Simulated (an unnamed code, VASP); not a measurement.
# Cs4Au: VASP beside the unnamed code

```
Cs Au
1.0
    -4.46204    4.46204    4.46204
     4.46204   -4.46204    4.46204
     4.46204    4.46204   -4.46204
Cs Au
4 1
Direct
  0.00000 0.00000 0.50000
  0.50000 0.00000 0.00000
  0.00000 0.50000 0.00000
  0.50000 0.50000 0.50000
  0.00000 0.00000 0.00000
```

Alike in both runs: task single point; functional PBE; k mesh 6 × 6 × 6; occupations gaussian, width 0.1 eV; no spin polarisation.

```csv
,VASP,unnamed code
version,VASP 6.6.1,unnamed code
potentials or method,"VASP PAW PBE potentials, release 64 (Cs_sv, Au)","scalar-relativistic, plane waves, PAW"
plane-wave cutoff (eV),520,420
valence electrons in the cell,47,55
```

|  | VASP | unnamed code | unnamed code less VASP |
| --- | --- | --- | --- |
| gap on the k mesh at the Fermi level (eV) | none | none | - |
| pressure (GPa) | 0.4 | 0.4 | 0.00 |

A gap of «none» marks a metal or a gap that the smearing closes. VASP's potentials hold 47 valence electrons a cell and the unnamed code's 55, so a difference there can come from the potentials and not from the codes.

Spin-orbit coupling is off throughout.

Cost of the runs:

|  | VASP | unnamed code |
| --- | --- | --- |
| wall time | not given | 14 s |
| run on | 1 core | 1 thread |
| processor | virtual AMD Turin | Arm Neoverse V1 |
| launch command | `mpirun -np 1 vasp_std > vasp.out` | `dft run input.yaml --threads 1 --pin off --max-ram 2048MiB --backend cpu --events-out ev --progress --plain --runs-dir out` |

Each run was timed once on a host shared with other jobs, which can slow it. A time includes anything else that the run computed. The unnamed code was a development build.
